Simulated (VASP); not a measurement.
# SrMg (Imm2) in VASP: notebook

The runs below take SrMg through single point, with LDA.

All numbers are computed with VASP 6.6.1; they aren't measurements. Logs are shortened: lines on timing, memory, paths and dates and some standing lists are left out, and cuts for length are marked.

## 1. The cell of the first run

The structure is orthorhombic, space group Imm2 (No. 44). Conventional cell: a = 4.949 Å, b = 6.999 Å, c = 4.949 Å, α = 90.00°, β = 90.00°, γ = 90.00°. Within 4.5 Å of Sr (site symmetry mm2) lie 6 Mg at 3.40 to 3.61 Å. Mg (site symmetry mm2) has 6 Sr at 3.40 to 3.61 Å within 4.5 Å.

## 2. Single point, LDA

File INCAR:

```
SYSTEM = SrMg
PREC = Accurate
ENCUT = 520
EDIFF = 1E-6
ISMEAR = -1
SIGMA = 0.15
LREAL = .False.
LASPH = .True.
NELM = 80
ALGO = Normal
ISIF = 2
LWAVE = .False.
LCHARG = .False.
GGA = CA
NBANDS = 13
```

File KPOINTS:

```
Automatic mesh
0
Gamma
  4 4 4
  0 0 0
```

File POSCAR:

```
SrMg
1.0
    0.0000000000      3.4995140000      3.4995140000
    3.4995140000      0.0000000000      3.4995140000
    3.4995140000      3.4995140000      0.0000000000
Sr Mg
1 1
Direct
    0.5300000000      0.5000000000      0.5000000000
    0.0000000000      0.0000000000      0.0000000000
```

Potentials or basis: VASP PAW LDA potentials, release 64 (Sr_sv, Mg).

Launch:

```console
cat potpaw_LDA.64/Sr_sv/POTCAR potpaw_LDA.64/Mg/POTCAR > POTCAR
mpirun -np 1 vasp_std > vasp.out
```

OUTCAR:

```text
SYSTEM = SrMg
   PREC = Accurate
   ENCUT = 520
   EDIFF = 1E-6
   ISMEAR = -1
   LREAL = .False.
   LASPH = .True.
   NELM = 80
   ISIF = 2
   GGA = CA

 ion  position               nearest neighbor table
   1  0.530  0.500  0.500-   2 3.40   2 3.40   2 3.50   2 3.50   2 3.61   2 3.61
   2  0.000  0.000  0.000-   1 3.40   1 3.40   1 3.50   1 3.50   1 3.61   1 3.61

  LATTYP: Found a face centered cubic cell.
 ALAT       =     6.9990280000

  Lattice vectors:

 A1 = (   0.0000000000,   3.4995140000,   3.4995140000)
 A2 = (   3.4995140000,   0.0000000000,   3.4995140000)
 A3 = (   3.4995140000,   3.4995140000,   0.0000000000)

Analysis of symmetry for initial positions (statically):
=====================================================================
 Subroutine PRICEL returns:
 Original cell was already a primitive cell.

 Routine SETGRP: Setting up the symmetry group for a
 face centered cubic supercell.

 Subroutine GETGRP returns: Found  4 space group operations
 (whereof  4 operations were pure point group operations)
 out of a pool of 48 trial point group operations.

The static configuration has the point symmetry C_2v.

Analysis of symmetry for dynamics (positions and initial velocities):
=====================================================================
 Subroutine PRICEL returns:
 Original cell was already a primitive cell.

 Routine SETGRP: Setting up the symmetry group for a
 face centered cubic supercell.

 Subroutine GETGRP returns: Found  4 space group operations
 (whereof  4 operations were pure point group operations)
 out of a pool of 48 trial point group operations.

The dynamic configuration has the point symmetry C_2v.

 Subroutine INISYM returns: Found  4 space group operations
 (whereof  4 operations are pure point group operations),
 and found     1 'primitive' translations

----------------------------------------------------------------------------------------

                                     Primitive cell

  volume of cell :      85.7143

  direct lattice vectors                    reciprocal lattice vectors
     0.000000000  3.499514000  3.499514000    -0.142876982  0.142876982  0.142876982
     3.499514000  0.000000000  3.499514000     0.142876982 -0.142876982  0.142876982
     3.499514000  3.499514000  0.000000000     0.142876982  0.142876982 -0.142876982

  length of vectors
     4.949060161  4.949060161  4.949060161     0.247470193  0.247470193  0.247470193

[... 82 lines left out ...]
   TEBEG  =    0.0;   TEEND  =   0.0 temperature during run
   PSTRESS=    0.0 pullay stress
   NELECT =      12.0000    total number of electrons
   NUPDOWN=      -1.0000    fix difference up-down
   EMIN   =  10.00;   EMAX   =-10.00  energy-range for DOS
   EFERMI =   0.00;   METHOD = LEGACY
   ISMEAR =    -1;   SIGMA  =   0.15  broadening in eV -4-tet -1-fermi 0-gaus
   EFERMI_NEDOS =   21; number of points for ismear=-14 and -15
   IALGO  =     38    algorithm
   IMIX   =      4    mixing-type and parameters
     AMIX     =   0.40;   BMIX     =  1.00
     AMIX_MAG =   1.60;   BMIX_MAG =  1.00
  volume/ion in A,a.u.               =      42.86       289.21
  Fermi-wavevector in a.u.,A,eV,Ry     =   0.850062  1.606385  9.831654  0.722606
  Thomas-Fermi vector in A             =   1.965981
   LORBIT       =      0    0 simple, 1 ext, 2 COOP (PROOUT), +10 PAW based schemes
   GGA     = CA    functional components
   LHFCALC =     F    Hartree Fock is set to
   AEXX    =    0.0000 exact exchange contribution
   IVDW    =     0    specifies the selected vdW correction
   LEPSILON=     F    determine dielectric tensor
   LRPA    =     F    only Hartree local field effects (RPA)
 non-spin polarized calculation
  energy-cutoff  :      520.00
  volume of cell :       85.71
 maximum number of plane-waves:      2332
 NGX is ok and might be reduce to    40
   NGX = 19   NGY = 19   NGZ = 19

 number of electron      12.0000000 magnetization

 Free energy of the ion-electron system (eV)
  ---------------------------------------------------
  ext. energy  EPLUGINS =         0.00000000
  ---------------------------------------------------
  free energy    TOTEN  =        -3.25344662 eV

  energy without entropy =       -3.08214436  energy(sigma->0) =       -3.16779549

 E-fermi :   1.0976     XC(G=0):  -7.6004

 val. band max:        0.8553496647   @ k =   0.5000   0.2500  -0.2500
 cond. band min:       1.2128207909   @ k =  -0.2500   0.5000   0.2500
 fundamental gap:      0.3574711262
 Fermi energy:         1.0975527178

 k-point     1 :       0.0000    0.0000    0.0000
  band No.  band energies     occupation
      1     -35.0861      2.00000
      2     -17.1604      2.00000
      3     -17.1595      2.00000
      4     -17.1578      2.00000
      5      -3.3283      2.00000
      6       2.9676      0.00001
      7       2.9782      0.00001
      8       2.9891      0.00001
      9       3.6052      0.00000
     10       3.6363      0.00000
     11       4.8624      0.00000
     12       4.8832      0.00000
     13       4.8885      0.00000
[... 258 lines left out ...]
  band No.  band energies     occupation
      1     -35.0838      2.00000
      2     -17.1907      2.00000
      3     -17.1896      2.00000
      4     -17.1759      2.00000
      5      -0.9558      2.00000
      6       0.8505      1.67702
      7       0.8553      1.66812
      8       1.2156      0.62576
      9       4.0731      0.00000
     10       4.4352      0.00000
     11       4.4606      0.00000
     12       5.2519      0.00000
     13       5.8317      0.00000

------------------------ aborting loop because EDIFF is reached ----------------------------------------

  FORCE on cell =-STRESS in cart. coord.  units (eV):
  Direction    XX          YY          ZZ          XY          YZ          ZX
  --------------------------------------------------------------------------------------
  -------------------------------------------------------------------------------------
  Total       -0.6894115     -0.6041269     -0.6041269      0.0000000     -0.0397139      0.0000000
  in kB      -12.8865267    -11.2923827    -11.2923827      0.0000000     -0.7423352      0.0000000
  external PRESSURE =     -11.8237641 kB  Pullay stress =       0.0000000 kB

 VOLUME and BASIS-vectors are now :
 -----------------------------------------------------------------------------
  energy-cutoff  :      520.00
  volume of cell :       85.71
      direct lattice vectors                 reciprocal lattice vectors
     0.000000000  3.499514000  3.499514000    -0.142876982  0.142876982  0.142876982
     3.499514000  0.000000000  3.499514000     0.142876982 -0.142876982  0.142876982
     3.499514000  3.499514000  0.000000000     0.142876982  0.142876982 -0.142876982

 POSITION                                       TOTAL-FORCE (eV/Angst)
 -----------------------------------------------------------------------------------
      3.49951      3.60450      3.60450        -0.000000     -0.180192     -0.180192
      0.00000      0.00000      0.00000         0.000000      0.180192      0.180192
 -----------------------------------------------------------------------------------
    total drift:                                0.000000      0.000108      0.000108

  FREE ENERGIE OF THE ION-ELECTRON SYSTEM (eV)
  ---------------------------------------------------
  free  energy   TOTEN  =        -3.2534466184 eV

  energy  without entropy=       -3.0821443635  energy(sigma->0) =       -3.16779549
```

stdout:

```text
POSCAR found type information on POSCAR SrMg
 POSCAR found :  2 types and       2 ions
 scaLAPACK will be used
 LDA part: xc-table for (Slater(with rela. corr.)+CA(PZ))
 , standard interpolation
 POSCAR, INCAR and KPOINTS ok, starting setup
 FFT: planning ... GRIDC
 FFT: planning ... GRID_SOFT
 FFT: planning ... GRID
 WAVECAR not read
 entering main loop
```

Run time: 12 s. Hardware: 1 thread of AMD EPYC 9R45 (Zen 5), shared host; peak memory 0.16 GiB.

Results:

```
Free energy            : -3.2534 eV
Pressure               : -1.2 GPa
Largest force          : 0.255 eV/Å
Band gap on the k mesh : zero (band 6 reaches 2.97 eV, above the bottom of band 7 at 0.85 eV)
```

Forces on the atoms (eV/Å):
```
Sr   0.000 -0.180 -0.180
Mg   0.000  0.180  0.180
```

Stress tensor (GPa, compression positive):
```
-1.29  0.00  0.00
 0.00 -1.13 -0.07
 0.00 -0.07 -1.13
```

Caveat: the k points lie up to 0.39 Å⁻¹ apart.

## 3. Single point, LDA

File INCAR:

```
SYSTEM = SrMg
PREC     = Accurate       ! precision mode
ENCUT    = 520            ! plane-wave cutoff, eV
EDIFF    = 1E-6           ! SCF threshold, eV
ISMEAR   = -1             ! smearing method
SIGMA    = 0.15           ! smearing width, eV
LREAL    = .False.        ! projectors in reciprocal space
LASPH    = .True.         ! aspherical terms in the spheres
NELM     = 60             ! most SCF steps
ALGO     = Normal         ! electronic algorithm
ISIF     = 2              ! what is computed and relaxed
LWAVE    = .False.        ! write WAVECAR
LCHARG   = .True.         ! write CHGCAR
GGA      = CA             ! functional
LELF     = .True.         ! ELF
LVHAR    = .True.       
NBANDS   = 13             ! bands
```

KPOINTS is that of step 2.

Changes to POSCAR since step 2:

```diff
@@ -8,3 +8,3 @@
 Direct
-    0.5300000000      0.5000000000      0.5000000000
+    0.5400000000      0.5000000000      0.5000000000
     0.0000000000      0.0000000000      0.0000000000
```

Potentials or basis: VASP PAW LDA potentials, release 64 (Sr_sv, Mg).

Launch:

```console
cat potpaw_LDA.64/Sr_sv/POTCAR potpaw_LDA.64/Mg/POTCAR > POTCAR
mpirun -np 1 vasp_std > vasp.out
```

It took 13 s on 1 thread of AMD EPYC 9R45 (Zen 5), shared host; peak memory 0.16 GiB.

Results (log left out):

| Quantity | Value |
| --- | --- |
| Free energy | -3.2387 eV |
| Pressure | -1.1 GPa |
| Largest force | 0.340 eV/Å |
| Band gap on the k mesh | zero (band 6 reaches 2.95 eV, above the bottom of band 7 at 0.85 eV) |

Forces on the atoms (eV/Å):
```
Sr   0.000 -0.240 -0.240
Mg   0.000  0.240  0.240
```

Stress tensor (GPa, compression positive):
```
-1.32  0.00  0.00
 0.00 -1.04 -0.13
 0.00 -0.13 -1.04
```

Levels at points of the mesh, in eV from the Fermi level:
```
           k point  band 3  band 4  band 5  band 6  band 7  band 8  band 9  band 10
(0.00, 0.00, 0.00)  -18.26  -18.26   -4.43    1.85    1.87    1.89    2.48     2.53
(0.50, 0.00, 0.00)  -18.27  -18.26   -2.29   -1.75    0.92    0.93    3.64     3.70
(0.00, 0.50, 0.00)  -18.27  -18.26   -2.27   -1.77    0.94    0.95    3.61     3.69
(0.50, 0.50, 0.00)  -18.28  -18.27   -2.41   -0.57    0.50    1.79    1.83     2.50
(0.00, 0.50, 0.50)  -18.28  -18.28   -2.41   -0.57    0.47    1.78    1.86     2.51
```

Caveat: the k points lie up to 0.39 Å⁻¹ apart.
